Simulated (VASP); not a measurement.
# YTi11O24 (a cell with a defect) in VASP: further runs

The runs below take YTi11O24 (a cell with a defect) through single point, with PBE.

All numbers are computed with VASP 6.6.1; they aren't measurements. Logs are shortened: lines on timing, memory, paths and dates and some standing lists are left out, and cuts for length are marked.

### 1 The cell of the first run

The cell holds a defect, 36 atoms: a = 6.494 Å, b = 6.494 Å, c = 8.872 Å, α = 90.00°, β = 90.00°, γ = 90.00°.

### 2 Single point, PBE

INCAR

```
SYSTEM = YTi11O24
PREC     = Accurate       ! precision mode
ENCUT    = 520            ! plane-wave cutoff, eV
EDIFF    = 1E-6           ! SCF threshold, eV
ISMEAR   = -1             ! smearing method
SIGMA    = 0.01           ! smearing width, eV
LREAL    = Auto         
LASPH    = .TRUE.         ! aspherical terms in the spheres
NELM     = 100            ! most SCF steps
ALGO     = Normal         ! electronic algorithm
ISIF     = 2              ! what is computed and relaxed
LWAVE    = .FALSE.        ! write WAVECAR
LCHARG   = .TRUE.         ! write CHGCAR
GGA      = PE             ! functional
LELF     = .TRUE.         ! ELF
LVHAR    = .TRUE.       
NBANDS   = 168            ! bands
NELECT   = 288.0
```

KPOINTS

```
Automatic mesh
0
G
  3 3 2
  0 0 0
```

POSCAR

```
YTi11O24
1.0
    4.5922000000      4.5922000000      0.0000000000
   -4.5922000000      4.5922000000      0.0000000000
    0.0000000000      0.0000000000      8.8722000000
Y Ti O
1 11 24
Direct
    0.0000000000      0.0000000000      0.0000000000
    0.0000000000      0.0000000000      0.3388720778
    0.0000000000      0.0000000000      0.6611279222
    0.5000000000      0.5000000000      0.0000000000
    0.5000000000      0.5000000000      0.3343140987
    0.5000000000      0.5000000000      0.6656859013
    0.5000000000      0.0000000000      0.1676223422
    0.5000000000      0.0000000000      0.5000000000
    0.5000000000      0.0000000000      0.8323776578
    0.0000000000      0.5000000000      0.1698571538
    0.0000000000      0.5000000000      0.5000000000
    0.0000000000      0.5000000000      0.8301428462
    0.3207342050      0.0000000000      0.0000000000
    0.3051405996      0.0000000000      0.3351330023
    0.3051405996      0.0000000000      0.6648669977
    0.8052572615      0.5000000000      0.0000000000
    0.8004074073      0.5000000000      0.3372846098
    0.8004074073      0.5000000000      0.6627153902
    0.5000000000      0.3051603932      0.1663665824
    0.5000000000      0.3040030501      0.5000000000
    0.5000000000      0.3051603932      0.8336334176
    0.0000000000      0.7908960681      0.1908417989
    0.0000000000      0.8012569451      0.5000000000
    0.0000000000      0.7908960681      0.8091582011
    0.6792657950      0.0000000000      0.0000000000
    0.6948594004      0.0000000000      0.3351330023
    0.6948594004      0.0000000000      0.6648669977
    0.1947427385      0.5000000000      0.0000000000
    0.1995925927      0.5000000000      0.3372846098
    0.1995925927      0.5000000000      0.6627153902
    0.5000000000      0.6948396068      0.1663665824
    0.5000000000      0.6959969499      0.5000000000
    0.5000000000      0.6948396068      0.8336334176
    0.0000000000      0.2091039319      0.1908417989
    0.0000000000      0.1987430549      0.5000000000
    0.0000000000      0.2091039319      0.8091582011
```

Potentials or basis: VASP PAW PBE potentials, release 64 (Y_sv, Ti_sv, O).

Run with:

```
cat potpaw_PBE.64/Y_sv/POTCAR potpaw_PBE.64/Ti_sv/POTCAR potpaw_PBE.64/O/POTCAR > POTCAR
mpirun -np 1 vasp_std > vasp.out
```

OUTCAR:

```text
SYSTEM = YTi11O24
   PREC = Accurate
   ENCUT = 520
   EDIFF = 1E-6
   ISMEAR = -1
   LREAL = Auto
   LASPH = .TRUE.
   NELM = 100
   ISIF = 2
   GGA = PE
   NELECT = 288.0

 ion  position               nearest neighbor table
   1  0.000  0.000  0.000-  13 2.08  25 2.08  24 2.17  22 2.17  34 2.17  36 2.17   2 3.01   3 3.01
                             7 3.57   9 3.57   7 3.57   9 3.57  10 3.58  12 3.58  10 3.58  12 3.58
   2  0.000  0.000  0.339-  22 1.89  34 1.89  23 1.93  35 1.93  14 1.98  26 1.98   3 2.86   1 3.01

   3  0.000  0.000  0.661-  24 1.89  36 1.89  35 1.93  23 1.93  15 1.98  27 1.98   2 2.86   1 3.01

   4  0.500  0.500  0.000-  19 1.94  21 1.94  31 1.94  33 1.94  16 1.98  28 1.98
   5  0.500  0.500  0.334-  20 1.94  32 1.94  29 1.95  17 1.95  31 1.95  19 1.95
   6  0.500  0.500  0.666-  20 1.94  32 1.94  30 1.95  18 1.95  21 1.95  33 1.95
   7  0.500  0.000  0.168-  13 1.89  25 1.89  14 1.95  26 1.95  19 1.98  31 1.98   1 3.57   1 3.57

   8  0.500  0.000  0.500-  14 1.93  15 1.93  26 1.93  27 1.93  20 1.97  32 1.97
   9  0.500  0.000  0.832-  13 1.89  25 1.89  15 1.95  27 1.95  21 1.98  33 1.98   1 3.57   1 3.57

  10  0.000  0.500  0.170-  22 1.90  34 1.90  28 1.97  16 1.97  29 1.97  17 1.97   1 3.58   1 3.58

  11  0.000  0.500  0.500-  17 1.94  18 1.94  29 1.94  30 1.94  23 1.96  35 1.96
  12  0.000  0.500  0.830-  24 1.90  36 1.90  28 1.97  16 1.97  30 1.97  18 1.97   1 3.58   1 3.58

  13  0.321  0.000  0.000-   7 1.89   9 1.89   1 2.08
  14  0.305  0.000  0.335-   8 1.93   7 1.95   2 1.98
  15  0.305  0.000  0.665-   8 1.93   9 1.95   3 1.98
  16  0.805  0.500  0.000-  10 1.97  12 1.97   4 1.98
  17  0.800  0.500  0.337-  11 1.94   5 1.95  10 1.97
  18  0.800  0.500  0.663-  11 1.94   6 1.95  12 1.97
[... 16 lines left out ...]
  35  0.000  0.199  0.500-   2 1.93   3 1.93  11 1.96
  36  0.000  0.209  0.809-   3 1.89  12 1.90   1 2.17

  LATTYP: Found a simple tetragonal cell.
 ALAT       =     6.4943515211
 C/A-ratio  =     1.3661410183

  Lattice vectors:

 A1 = (   4.5922000000,   4.5922000000,   0.0000000000)
 A2 = (  -4.5922000000,   4.5922000000,   0.0000000000)
 A3 = (   0.0000000000,   0.0000000000,   8.8722000000)

Analysis of symmetry for initial positions (statically):
=====================================================================
 Subroutine PRICEL returns:
 Original cell was already a primitive cell.

 Routine SETGRP: Setting up the symmetry group for a
 simple tetragonal supercell.

 Subroutine GETGRP returns: Found  8 space group operations
 (whereof  8 operations were pure point group operations)
 out of a pool of 16 trial point group operations.

The static configuration has the point symmetry D_2h.

Analysis of symmetry for dynamics (positions and initial velocities):
=====================================================================
 Subroutine PRICEL returns:
 Original cell was already a primitive cell.

 Routine SETGRP: Setting up the symmetry group for a
 simple tetragonal supercell.

 Subroutine GETGRP returns: Found  8 space group operations
 (whereof  8 operations were pure point group operations)
 out of a pool of 16 trial point group operations.

The dynamic configuration has the point symmetry D_2h.

 Subroutine INISYM returns: Found  8 space group operations
 (whereof  8 operations are pure point group operations),
 and found     1 'primitive' translations

----------------------------------------------------------------------------------------

                                     Primitive cell

  volume of cell :     374.1992

  direct lattice vectors                    reciprocal lattice vectors
     4.592200000  4.592200000  0.000000000     0.108880275  0.108880275  0.000000000
    -4.592200000  4.592200000  0.000000000    -0.108880275  0.108880275  0.000000000
     0.000000000  0.000000000  8.872200000     0.000000000  0.000000000  0.112711616

  length of vectors
     6.494351521  6.494351521  8.872200000     0.153979962  0.153979962  0.112711616

  position of ions in fractional coordinates (direct lattice)
     0.000000000  0.000000000  0.000000000
     0.000000000  0.000000000  0.338872078
     0.000000000  0.000000000  0.661127922
     0.500000000  0.500000000  0.000000000
     0.500000000  0.500000000  0.334314099
     0.500000000  0.500000000  0.665685901
[... 28 lines left out ...]
     0.000000000  0.198743055  0.500000000
     0.000000000  0.209103932  0.809158201

  ion indices of the primitive-cell ions
   primitive index   ion index
                 1           1
                 2           2
                 3           3
                 4           4
                 5           5
                 6           6
[... 28 lines left out ...]
                35          35
                36          36

----------------------------------------------------------------------------------------

 KPOINTS: Automatic mesh

Automatic generation of k-mesh.
 Grid dimensions read from file:
 generate k-points for:    3    3    2

 Generating k-lattice:

  Cartesian coordinates                     Fractional coordinates (reciprocal lattice)
     0.036293425  0.036293425  0.000000000     0.333333333  0.000000000  0.000000000
    -0.036293425  0.036293425  0.000000000     0.000000000  0.333333333  0.000000000
     0.000000000  0.000000000  0.056355808     0.000000000  0.000000000  0.500000000

  Length of vectors
     0.051326654  0.051326654  0.056355808

  Shift w.r.t. Gamma in fractional coordinates (k-lattice)
     0.000000000  0.000000000  0.000000000

 Subroutine IBZKPT returns following result:
 ===========================================

 Found      8 irreducible k-points:

 Following reciprocal coordinates:
            Coordinates               Weight
  0.000000  0.000000  0.000000      1.000000
  0.333333  0.000000  0.000000      2.000000
  0.000000  0.333333  0.000000      2.000000
  0.333333  0.333333  0.000000      4.000000
  0.000000  0.000000  0.500000      1.000000
  0.333333  0.000000  0.500000      2.000000
  0.000000  0.333333  0.500000      2.000000
  0.333333  0.333333  0.500000      4.000000
   k-points           NKPTS =      8   k-points in BZ     NKDIM =      8   number of bands    NBANDS=    168
   number of dos      NEDOS =    301   number of ions     NIONS =     36
   total plane-waves  NPLWV = 161280
   dimension x,y,z NGX =    48 NGY =   48 NGZ =   70
   dimension x,y,z NGXF=    96 NGYF=   96 NGZF=  140
   ions per type =               1  11  24
   NGX,Y,Z   is equivalent  to a cutoff of  12.29, 12.29, 13.12 a.u.
   NGXF,Y,Z  is equivalent  to a cutoff of  24.57, 24.57, 26.23 a.u.
 SYSTEM =  YTi11O24
   PREC   = accura    normal or accurate (medium, high low for compatibility)
   ISTART =      0    job   : 0-new  1-cont  2-samecut
   ICHARG =      2    charge: 1-file 2-atom 10-const
   ISPIN  =      1    spin polarized calculation?
   LNONCOLLINEAR =      F non collinear calculations
   LSORBIT =      F    spin-orbit coupling
   LASPH  =      T    aspherical Exc in radial PAW
   ENCUT  =  520.0 eV  38.22 Ry    6.18 a.u.  12.08 12.08 16.50*2*pi/ulx,y,z
   NELM   =    100;   NELMIN=  2; NELMDL= -5     # of ELM steps
   EDIFF  = 0.1E-05   stopping-criterion for ELM
   LREAL  =      T    real-space projection
   EDIFFG = 0.1E-04   stopping-criterion for IOM
   NSW    =      0    number of steps for IOM
   IBRION =     -1    ionic relax: 0-MD 1-quasi-New 2-CG
   NFREE  =      0    steps in history (QN), initial steepest desc. (CG)
   ISIF   =      2    stress and relaxation
   ISYM   =      2    0-nonsym 1-usesym 2-fastsym
   POTIM  = 0.5000    time-step for ionic-motion
   TEBEG  =    0.0;   TEEND  =   0.0 temperature during run
   PSTRESS=    0.0 pullay stress
   NELECT =     288.0000    total number of electrons
   NUPDOWN=      -1.0000    fix difference up-down
   EMIN   =  10.00;   EMAX   =-10.00  energy-range for DOS
   EFERMI =   0.00;   METHOD = LEGACY
   ISMEAR =    -1;   SIGMA  =   0.01  broadening in eV -4-tet -1-fermi 0-gaus
   EFERMI_NEDOS =   21; number of points for ismear=-14 and -15
   IALGO  =     38    algorithm
   IMIX   =      4    mixing-type and parameters
     AMIX     =   0.40;   BMIX     =  1.00
     AMIX_MAG =   1.60;   BMIX_MAG =  1.00
  volume/ion in A,a.u.               =      10.39        70.15
  Fermi-wavevector in a.u.,A,eV,Ry     =   1.500277  2.835112 30.624403  2.250830
  Thomas-Fermi vector in A             =   2.611798
   LORBIT       =      0    0 simple, 1 ext, 2 COOP (PROOUT), +10 PAW based schemes
   GGA     = PE    functional components
   LHFCALC =     F    Hartree Fock is set to
   AEXX    =    0.0000 exact exchange contribution
   IVDW    =     0    specifies the selected vdW correction
   LEPSILON=     F    determine dielectric tensor
   LRPA    =     F    only Hartree local field effects (RPA)
 non-spin polarized calculation
  energy-cutoff  :      520.00
  volume of cell :      374.20
 maximum number of plane-waves:     10086
   NGX = 25   NGY = 25   NGZ = 33

 number of electron     287.9999961 magnetization

 Free energy of the ion-electron system (eV)
  ---------------------------------------------------
  ext. energy  EPLUGINS =         0.00000000
  ---------------------------------------------------
  free energy    TOTEN  =      -313.48101115 eV

  energy without entropy =     -313.48101115  energy(sigma->0) =     -313.48101115

 E-fermi :   5.0948     XC(G=0): -11.4763

 val. band max:        4.8486156188   @ k =   0.0000   0.0000   0.0000
 cond. band min:       6.6601706666   @ k =   0.0000   0.0000   0.0000
 fundamental gap:      1.8115550478
 Fermi energy:         5.0948436784

 k-point     1 :       0.0000    0.0000    0.0000
  band No.  band energies     occupation
      1     -52.1606      2.00000
      2     -52.0642      2.00000
      3     -52.0443      2.00000
      4     -52.0188      2.00000
      5     -51.9889      2.00000
      6     -51.9882      2.00000
[... 148 lines left out ...]
    155       7.6283      0.00000
    156       7.6818      0.00000

 k-point     2 :       0.3333    0.0000    0.0000
  band No.  band energies     occupation
      1     -52.1605      2.00000
      2     -52.0641      2.00000
      3     -52.0443      2.00000
      4     -52.0187      2.00000
      5     -51.9890      2.00000
      6     -51.9882      2.00000
[... 1102 lines left out ...]
    155       7.6218      0.00000
    156       7.6821      0.00000
 [bands above 156 left out]

------------------------ aborting loop because EDIFF is reached ----------------------------------------

  FORCE on cell =-STRESS in cart. coord.  units (eV):
  Direction    XX          YY          ZZ          XY          YZ          ZX
  --------------------------------------------------------------------------------------
  -------------------------------------------------------------------------------------
  Total       41.1720972     41.1720972     46.4788276      4.3030033      0.0000000      0.0000000
  in kB      176.2830942    176.2830942    199.0044735     18.4238059      0.0000000      0.0000000
  external PRESSURE =     183.8568873 kB  Pullay stress =       0.0000000 kB

 VOLUME and BASIS-vectors are now :
 -----------------------------------------------------------------------------
  energy-cutoff  :      520.00
  volume of cell :      374.20
      direct lattice vectors                 reciprocal lattice vectors
     4.592200000  4.592200000  0.000000000     0.108880275  0.108880275  0.000000000
    -4.592200000  4.592200000  0.000000000    -0.108880275  0.108880275  0.000000000
     0.000000000  0.000000000  8.872200000     0.000000000  0.000000000  0.112711616

 POSITION                                       TOTAL-FORCE (eV/Angst)
 -----------------------------------------------------------------------------------
      0.00000      0.00000      0.00000         0.000000      0.000000     -0.000000
      0.00000      0.00000      3.00654         0.000000      0.000000      0.020772
      0.00000      0.00000      5.86566         0.000000      0.000000     -0.020772
      0.00000      4.59220      0.00000         0.000000      0.000000     -0.000000
      0.00000      4.59220      2.96610         0.000000      0.000000     -0.007482
      0.00000      4.59220      5.90610         0.000000      0.000000      0.007482
[... 28 lines left out ...]
     -0.91267      0.91267      4.43610        -0.009396      0.009396     -0.000000
     -0.96025      0.96025      7.17901         0.010009     -0.010009      0.028578
 -----------------------------------------------------------------------------------
    total drift:                               -0.000000      0.000000     -0.000000

  FREE ENERGIE OF THE ION-ELECTRON SYSTEM (eV)
  ---------------------------------------------------
  free  energy   TOTEN  =      -313.4810111527 eV

  energy  without entropy=     -313.4810111527  energy(sigma->0) =     -313.48101115
```

Wall time 9.2 min (1 thread of Intel Xeon 6975P-C (Granite Rapids), shared host); peak memory 0.6 GiB.

What came out:

```yaml
Free_energy: -313.4810 eV
Largest_force: 0.077 eV/Å
```

Forces in eV/Å, atoms in the order of the input:
```
Y    0.000  0.000  0.000
Ti   0.000  0.000  0.021
Ti   0.000  0.000 -0.021
Ti   0.000  0.000  0.000
Ti   0.000  0.000 -0.007
Ti   0.000  0.000  0.007
Ti   0.000  0.000  0.043
Ti   0.000  0.000  0.000
Ti   0.000  0.000 -0.043
Ti   0.000  0.000  0.006
Ti   0.000  0.000  0.000
Ti   0.000  0.000 -0.006
O   -0.054 -0.054  0.000
O   -0.017 -0.017 -0.005
O   -0.017 -0.017  0.005
O   -0.008 -0.008  0.000
O   -0.012 -0.012 -0.007
O   -0.012 -0.012  0.007
O    0.022 -0.022  0.000
O    0.020 -0.020  0.000
O    0.022 -0.022  0.000
O   -0.010  0.010 -0.029
O    0.009 -0.009  0.000
O   -0.010  0.010  0.029
O    0.054  0.054  0.000
O    0.017  0.017 -0.005
O    0.017  0.017  0.005
O    0.008  0.008  0.000
O    0.012  0.012 -0.007
O    0.012  0.012  0.007
O   -0.022  0.022  0.000
O   -0.020  0.020  0.000
O   -0.022  0.022  0.000
O    0.010 -0.010 -0.029
O   -0.009  0.009  0.000
O    0.010 -0.010  0.029
```

Levels at points of the mesh, in eV from the Fermi level:
```tsv
k point	band 140	band 141	band 142	band 143	band 144	band 145	band 146	band 147	band 148	band 149
(0.00, 0.00, 0.00)	-0.92	-0.90	-0.69	-0.69	-0.25	1.57	1.65	1.99	2.14	2.18
(0.00, 0.00, 0.50)	-0.92	-0.89	-0.79	-0.53	-0.36	2.03	2.04	2.06	2.07	2.10
```

Caveat: the cell carries a net charge on a neutralising background, which shifts energy and pressure; the cell is charged against a uniform background, so pressure and absolute levels hang on convention.

(Part 1 of 2 ends here.)
